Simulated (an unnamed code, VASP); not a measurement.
**C in VASP and in the unnamed code**

```
C
1.0
     0.00000    1.75088    1.88219
     1.75088    0.00000    1.88219
     1.75088    1.75088    0.00000
C
2
Cartesian
  1.7509 1.7509 1.8822
  2.6263 2.6263 2.8233
```

Alike in both runs: task single point; functional LDA; k mesh 12 × 12 × 12; occupations gaussian, width 0.05 eV; no spin polarisation.

|  | VASP | unnamed code |
| --- | --- | --- |
| version | VASP 6.6.1 | unnamed code |
| potentials or method | VASP PAW LDA potentials, release 64 (C_h), cutoff 910 eV | scalar-relativistic, plane waves, PAW |
| valence electrons in the cell | 8 | 8 |

|  | VASP | unnamed code | unnamed code less VASP |
| --- | --- | --- | --- |
| gap on the k mesh at the Fermi level (eV) | 3.19 | 3.19 | +0.006 |
| least direct gap on the mesh (eV) | 4.86 | 4.86 | -0.001 |

LDA's correlation is that of Perdew and Zunger in VASP and of Perdew and Wang (1992) in the unnamed code.

Noted on VASP's run: the cutoff is short for stress, so the pressure is rough.

Time and hardware:

- unnamed code: 1.2 s of wall time on 1 thread of an Arm Neoverse V2, started by `dft run input.yaml --threads 1 --pin off --max-ram 2048MiB --backend cpu --events-out ev --progress --plain --runs-dir out`.

Each time is that of a single run on a host shared with other jobs, which can slow it. A run may also have computed things that aren't shown. The unnamed code was a development build.
